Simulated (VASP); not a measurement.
Al32Cu (a cell with a defect): single point with PBE+D3(BJ)

System: Al32Cu (a cell with a defect).

```
Al Cu
1.0
     8.10000    0.00000    0.00000
     0.00000    8.10000    0.00000
     0.00000    0.00000    8.10000
Al Cu
32 1
Direct
  0.50163 0.99006 0.02276
  0.74964 0.24856 0.00031
  0.75742 0.00196 0.24977
  0.00563 0.00830 0.00449
  0.26373 0.25936 0.98285
  0.50389 0.50965 0.02542
  0.75079 0.75293 0.00353
  0.24771 0.01622 0.24957
  0.50338 0.25262 0.24994
  0.75620 0.49993 0.24990
  0.50148 0.99006 0.47684
  0.74967 0.24859 0.49915
  0.77911 0.00402 0.74982
  0.99595 0.50194 0.00380
  0.24528 0.75754 0.01554
  0.00256 0.25463 0.24971
  0.24535 0.49661 0.24983
  0.50139 0.74959 0.24987
  0.00548 0.00821 0.49490
  0.26338 0.25917 0.51661
  0.50353 0.50953 0.47496
  0.75066 0.75300 0.49624
  0.23037 0.97788 0.74966
  0.50547 0.15129 0.74964
  0.75284 0.49412 0.74989
  0.99638 0.75252 0.24969
  0.99582 0.50197 0.49559
  0.24524 0.75771 0.48367
  0.00684 0.25971 0.74979
  0.20777 0.54787 0.74921
  0.50414 0.75961 0.75003
  0.97338 0.75350 0.74992
  0.46053 0.42752 0.75051
```

| Item | Value |
| --- | --- |
| Program | VASP 6.6.1 |
| Task | single point |
| Functional | PBE |
| Dispersion | D3(BJ) |
| Potentials or basis | VASP PAW PBE potentials, release 64 (Al, Cu) |
| Cutoff | 520 eV |
| k mesh | 3 × 3 × 3 |
| Occupations | gaussian, width 0.15 eV |
| Spin | no spin polarisation |

| Item | Value |
| --- | --- |
| Pressure | -0.3 GPa |
| Largest force | 0.297 eV/Å |
| Band gap on the k mesh | zero (an odd number of electrons rules out a gap without spin polarisation) |
| Dispersion energy per atom | -0.347 eV |

Forces in eV/Å, atoms in the order of the input:
```
Al  -0.027 -0.009 -0.059
Al  -0.019 -0.011 -0.009
Al  -0.021  0.004  0.000
Al  -0.013 -0.001 -0.017
Al   0.002  0.023 -0.056
Al   0.021  0.013  0.092
Al   0.014  0.032 -0.021
Al   0.002 -0.028  0.003
Al  -0.020 -0.039  0.000
Al   0.007  0.004  0.002
Al  -0.027 -0.010  0.054
Al  -0.017 -0.012  0.013
Al  -0.108 -0.060  0.000
Al  -0.013 -0.017  0.007
Al  -0.010 -0.021 -0.071
Al   0.006 -0.028  0.001
Al  -0.003  0.014  0.000
Al  -0.025  0.060  0.002
Al  -0.008 -0.001  0.020
Al   0.005  0.022  0.052
Al   0.024  0.013 -0.090
Al   0.013  0.027  0.022
Al   0.020  0.051 -0.002
Al  -0.050  0.113  0.004
Al   0.153  0.076 -0.004
Al   0.020  0.010  0.002
Al  -0.018 -0.016 -0.006
Al  -0.011 -0.018  0.073
Al  -0.057 -0.069  0.000
Al  -0.100 -0.274  0.007
Al  -0.081 -0.086 -0.004
Al   0.106  0.057 -0.002
Cu   0.235  0.181 -0.011
```

Stress tensor (GPa, compression positive):
```
 0.01 -0.90  0.01
-0.90 -0.47  0.01
 0.01  0.01 -0.33
```

Levels at points of the mesh, in eV from the Fermi level:
| k point | band 49 | band 50 | band 51 | band 52 | band 53 | band 54 | band 55 | band 56 | band 57 | band 58 |
| --- | --- | --- | --- | --- | --- | --- | --- | --- | --- | --- |
| (0.00, 0.00, 0.00) | -0.58 | -0.50 | -0.15 | -0.06 | 0.12 | 0.22 | 0.33 | 0.33 | 0.80 | 0.88 |

Run time: 27 min on 1 thread of Intel(R) Xeon(R) Platinum 8175M CPU @ 2.50GHz (Skylake/Cascade Lake), on a shared host, peak memory 0.68 GiB.
